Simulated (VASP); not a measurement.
# TiN (Fm-3m) in VASP: single point with LDA

Aim: the single point of TiN with LDA.

Program: VASP 6.6.1. These are calculated values, not measurements. Logs are shortened: lines on timing, memory, paths and dates and some standing lists are left out, and cuts for length are marked.

**1. The cell of the first run**

It takes space group Fm-3m (No. 225, cubic). Conventional cell: a = 4.172 Å, b = 4.172 Å, c = 4.172 Å, α = 90.00°, β = 90.00°, γ = 90.00°. Ti (site symmetry m-3m) has 6 N at 2.09 Å within 2.8 Å. Within 2.8 Å of N (site symmetry m-3m) lie 6 Ti at 2.09 Å.

**2. Single point, LDA**

INCAR

```
PREC = Accurate ; ENCUT = 1330
EDIFF = 1E-6 ; ISMEAR = 0
SIGMA = 0.1 ; LREAL = F
LASPH = T ; NELM = 120
ALGO = Normal ; ISIF = 2
LWAVE = F ; LCHARG = F
NBANDS = 16 ; GGA_COMPAT = F
```

KPOINTS

```
regular mesh
0
Gamma
  24 24 24
```

POSCAR

```
TiN
1.0
    0.0000000000      2.0858815612      2.0858815612
    2.0858815612      0.0000000000      2.0858815612
    2.0858815612      2.0858815612      0.0000000000
Ti N
1 1
Direct
    0.0000000000      0.0000000000      0.0000000000
    0.5000000000      0.5000000000      0.5000000000
```

Potentials or basis: VASP PAW LDA potentials, release 64 (Ti_sv, N_h).

The run is started by

```
$ cat potpaw_LDA.64/Ti_sv/POTCAR potpaw_LDA.64/N_h/POTCAR > POTCAR
$ mpirun -np 1 vasp_std > vasp.out
```

OUTCAR:

```text
PREC = Accurate
   ENCUT = 1330
   EDIFF = 1E-6
   ISMEAR = 0
   LREAL = F
   LASPH = T
   NELM = 120
   ISIF = 2

 ion  position               nearest neighbor table
   1  0.000  0.000  0.000-   2 2.09   2 2.09   2 2.09   2 2.09   2 2.09   2 2.09
   2  0.500  0.500  0.500-   1 2.09   1 2.09   1 2.09   1 2.09   1 2.09   1 2.09

  LATTYP: Found a face centered cubic cell.
 ALAT       =     4.1717631224

  Lattice vectors:

 A1 = (   0.0000000000,   2.0858815612,   2.0858815612)
 A2 = (   2.0858815612,   0.0000000000,   2.0858815612)
 A3 = (   2.0858815612,   2.0858815612,   0.0000000000)

Analysis of symmetry for initial positions (statically):
=====================================================================
 Subroutine PRICEL returns:
 Original cell was already a primitive cell.

 Routine SETGRP: Setting up the symmetry group for a
 face centered cubic supercell.

 Subroutine GETGRP returns: Found 48 space group operations
 (whereof 48 operations were pure point group operations)
 out of a pool of 48 trial point group operations.

The static configuration has the point symmetry O_h .

Analysis of symmetry for dynamics (positions and initial velocities):
=====================================================================
 Subroutine PRICEL returns:
 Original cell was already a primitive cell.

 Routine SETGRP: Setting up the symmetry group for a
 face centered cubic supercell.

 Subroutine GETGRP returns: Found 48 space group operations
 (whereof 48 operations were pure point group operations)
 out of a pool of 48 trial point group operations.

The dynamic configuration has the point symmetry O_h .

 Subroutine INISYM returns: Found 48 space group operations
 (whereof 48 operations are pure point group operations),
 and found     1 'primitive' translations

----------------------------------------------------------------------------------------

                                     Primitive cell

  volume of cell :      18.1509

  direct lattice vectors                    reciprocal lattice vectors
     0.000000000  2.085881561  2.085881561    -0.239706803  0.239706803  0.239706803
     2.085881561  0.000000000  2.085881561     0.239706803 -0.239706803  0.239706803
     2.085881561  2.085881561  0.000000000     0.239706803  0.239706803 -0.239706803

  length of vectors
     2.949881993  2.949881993  2.949881993     0.415184361  0.415184361  0.415184361

  position of ions in fractional coordinates (direct lattice)
     0.000000000  0.000000000  0.000000000
     0.500000000  0.500000000  0.500000000

  ion indices of the primitive-cell ions
   primitive index   ion index
                 1           1
                 2           2

----------------------------------------------------------------------------------------

 KPOINTS: regular mesh

Automatic generation of k-mesh.
 Grid dimensions read from file:
 generate k-points for:   24   24   24

 Generating k-lattice:

  Cartesian coordinates                     Fractional coordinates (reciprocal lattice)
    -0.009987783  0.009987783  0.009987783     0.041666667  0.000000000  0.000000000
     0.009987783 -0.009987783  0.009987783     0.000000000  0.041666667  0.000000000
     0.009987783  0.009987783 -0.009987783     0.000000000  0.000000000  0.041666667

  Length of vectors
     0.017299348  0.017299348  0.017299348

  Shift w.r.t. Gamma in fractional coordinates (k-lattice)
     0.000000000  0.000000000  0.000000000

 Subroutine IBZKPT returns following result:
 ===========================================

 Found    413 irreducible k-points:

 Following reciprocal coordinates:
            Coordinates               Weight
  0.000000  0.000000  0.000000      1.000000
  0.041667  0.000000  0.000000      8.000000
  0.083333  0.000000  0.000000      8.000000
  0.125000  0.000000  0.000000      8.000000
  0.166667  0.000000  0.000000      8.000000
  0.208333  0.000000  0.000000      8.000000
[... 16 lines left out ...]
  0.416667  0.041667  0.000000     24.000000
  0.458333  0.041667  0.000000     24.000000
 [... further k-points ...]
   k-points           NKPTS =    413   k-points in BZ     NKDIM =    413   number of bands    NBANDS=     16
   number of dos      NEDOS =    301   number of ions     NIONS =      2
   total plane-waves  NPLWV =  46656
   dimension x,y,z NGX =    36 NGY =   36 NGZ =   36
   dimension x,y,z NGXF=    72 NGYF=   72 NGZF=   72
   ions per type =               1   1
   NGX,Y,Z   is equivalent  to a cutoff of  20.29, 20.29, 20.29 a.u.
   NGXF,Y,Z  is equivalent  to a cutoff of  40.58, 40.58, 40.58 a.u.
 SYSTEM =  unknown system
   PREC   = accura    normal or accurate (medium, high low for compatibility)
   ISTART =      0    job   : 0-new  1-cont  2-samecut
   ICHARG =      2    charge: 1-file 2-atom 10-const
   ISPIN  =      1    spin polarized calculation?
   LNONCOLLINEAR =      F non collinear calculations
   LSORBIT =      F    spin-orbit coupling
   LASPH  =      T    aspherical Exc in radial PAW
   ENCUT  = 1330.0 eV  97.75 Ry    9.89 a.u.   8.77  8.77  8.77*2*pi/ulx,y,z
   NELM   =    120;   NELMIN=  2; NELMDL= -5     # of ELM steps
   EDIFF  = 0.1E-05   stopping-criterion for ELM
   LREAL  =      F    real-space projection
   EDIFFG = 0.1E-04   stopping-criterion for IOM
   NSW    =      0    number of steps for IOM
   IBRION =     -1    ionic relax: 0-MD 1-quasi-New 2-CG
   NFREE  =      0    steps in history (QN), initial steepest desc. (CG)
   ISIF   =      2    stress and relaxation
   ISYM   =      2    0-nonsym 1-usesym 2-fastsym
   POTIM  = 0.5000    time-step for ionic-motion
   TEBEG  =    0.0;   TEEND  =   0.0 temperature during run
   PSTRESS=    0.0 pullay stress
   NELECT =      17.0000    total number of electrons
   NUPDOWN=      -1.0000    fix difference up-down
   EMIN   =  10.00;   EMAX   =-10.00  energy-range for DOS
   EFERMI =   0.00;   METHOD = LEGACY
   ISMEAR =     0;   SIGMA  =   0.10  broadening in eV -4-tet -1-fermi 0-gaus
   EFERMI_NEDOS =   21; number of points for ismear=-14 and -15
   IALGO  =     38    algorithm
   IMIX   =      4    mixing-type and parameters
     AMIX     =   0.40;   BMIX     =  1.00
     AMIX_MAG =   1.60;   BMIX_MAG =  1.00
  volume/ion in A,a.u.               =       9.08        61.24
  Fermi-wavevector in a.u.,A,eV,Ry     =   1.601738  3.026846 34.906628  2.565565
  Thomas-Fermi vector in A             =   2.698669
   LORBIT       =      0    0 simple, 1 ext, 2 COOP (PROOUT), +10 PAW based schemes
   GGA     = CA    functional components
   LHFCALC =     F    Hartree Fock is set to
   AEXX    =    0.0000 exact exchange contribution
   IVDW    =     0    specifies the selected vdW correction
   LEPSILON=     F    determine dielectric tensor
   LRPA    =     F    only Hartree local field effects (RPA)
 non-spin polarized calculation
 Gauss-broadening in eV      SIGMA  =   0.10
  energy-cutoff  :     1330.00
  volume of cell :       18.15
 maximum number of plane-waves:      2016
   NGX = 17   NGY = 17   NGZ = 17

 number of electron      17.0000000 magnetization

 Free energy of the ion-electron system (eV)
  ---------------------------------------------------
  ext. energy  EPLUGINS =         0.00000000
  ---------------------------------------------------
  free energy    TOTEN  =       -21.67791021 eV

  energy without entropy =      -21.67379436  energy(sigma->0) =      -21.67585229

 E-fermi :  12.2569     XC(G=0): -13.6654

 val. band max:       12.2566321730   @ k =  -0.0833   0.0833   0.0000
 cond. band min:      12.2605799918   @ k =   0.3750   0.1250   0.0000
 fundamental gap:      0.0039478187
 Fermi energy:        12.2569433752

 k-point     1 :       0.0000    0.0000    0.0000
  band No.  band energies     occupation
      1     -44.8193      2.00000
      2     -21.1344      2.00000
      3     -21.1344      2.00000
      4     -21.1344      2.00000
      5      -4.8769      2.00000
      6      10.1948      2.00000
[... 8 lines left out ...]
     15      25.5877      0.00000
     16      32.7361      0.00000

 k-point     2 :       0.0417    0.0000    0.0000
  band No.  band energies     occupation
      1     -44.8172      2.00000
      2     -21.1490      2.00000
      3     -21.1356      2.00000
      4     -21.1356      2.00000
      5      -4.8390      2.00000
      6       9.9622      2.00000
[... 8 lines left out ...]
     15      25.6291      0.00000
     16      32.6751      0.00000

 k-point     3 :       0.0833    0.0000    0.0000
  band No.  band energies     occupation
      1     -44.8108      2.00000
      2     -21.1914      2.00000
      3     -21.1389      2.00000
      4     -21.1389      2.00000
      5      -4.7271      2.00000
      6       9.4279      2.00000
[... 8 lines left out ...]
     15      25.7287      0.00000
     16      32.5275      0.00000

 k-point     4 :       0.1250    0.0000    0.0000
  band No.  band energies     occupation
      1     -44.8007      2.00000
      2     -21.2582      2.00000
      3     -21.1443      2.00000
      4     -21.1443      2.00000
      5      -4.5462      2.00000
      6       8.7610      2.00000
[... 8 lines left out ...]
     15      25.8199      0.00000
     16      32.2260      0.00000
[... 324 lines left out ...]
 k-point    22 :       0.3750    0.0417    0.0000
  band No.  band energies     occupation
      1     -44.7128      2.00000
      2     -21.7966      2.00000
      3     -21.1999      2.00000
      4     -21.1899      2.00000
      5      -2.7580      2.00000
      6       4.8717      2.00000
[... 8 lines left out ...]
     15      25.9128      0.00000
     16      28.3166      0.00000

 k-point    23 :       0.4167    0.0417    0.0000
  band No.  band energies     occupation
      1     -44.7014      2.00000
      2     -21.8632      2.00000
      3     -21.2037      2.00000
      4     -21.1980      2.00000
      5      -2.4685      2.00000
      6       4.4151      2.00000
[... 8 lines left out ...]
     15      26.2071      0.00000
     16      27.7971      0.00000

 k-point    24 :       0.4583    0.0417    0.0000
  band No.  band energies     occupation
      1     -44.6937      2.00000
      2     -21.9085      2.00000
      3     -21.2053      2.00000
      4     -21.2047      2.00000
      5      -2.2548      2.00000
      6       4.0934      2.00000
[... 8 lines left out ...]
     15      26.4572      0.00000
     16      27.4080      0.00000

 [... further k-points ...]

------------------------ aborting loop because EDIFF is reached ----------------------------------------

  FORCE on cell =-STRESS in cart. coord.  units (eV):
  Direction    XX          YY          ZZ          XY          YZ          ZX
  --------------------------------------------------------------------------------------
  -------------------------------------------------------------------------------------
  Total        0.1063728      0.1063728      0.1063728      0.0000000      0.0000000      0.0000000
  in kB        9.3894994      9.3894994      9.3894994      0.0000000      0.0000000      0.0000000
  external PRESSURE =       9.3894994 kB  Pullay stress =       0.0000000 kB

 VOLUME and BASIS-vectors are now :
 -----------------------------------------------------------------------------
  energy-cutoff  :     1330.00
  volume of cell :       18.15
      direct lattice vectors                 reciprocal lattice vectors
     0.000000000  2.085881561  2.085881561    -0.239706803  0.239706803  0.239706803
     2.085881561  0.000000000  2.085881561     0.239706803 -0.239706803  0.239706803
     2.085881561  2.085881561  0.000000000     0.239706803  0.239706803 -0.239706803

 POSITION                                       TOTAL-FORCE (eV/Angst)
 -----------------------------------------------------------------------------------
      0.00000      0.00000      0.00000         0.000000      0.000000      0.000000
      2.08588      2.08588      2.08588         0.000000      0.000000      0.000000
 -----------------------------------------------------------------------------------
    total drift:                                0.000000      0.000000      0.000000

  FREE ENERGIE OF THE ION-ELECTRON SYSTEM (eV)
  ---------------------------------------------------
  free  energy   TOTEN  =       -21.6779102130 eV

  energy  without entropy=      -21.6737943596  energy(sigma->0) =      -21.67585229
```

It took 8.3 min on 1 thread of AMD EPYC 7R43 (Zen 3), shared host; peak memory 0.53 GiB.

Results:

```
Free energy            : -21.6779 eV
Pressure               : 0.9 GPa
Band gap on the k mesh : zero (an odd number of electrons rules out a gap without spin polarisation)
```

Caveat: an odd number of electrons without spin polarisation forces a metal; a magnetic or distorted state may lie lower.
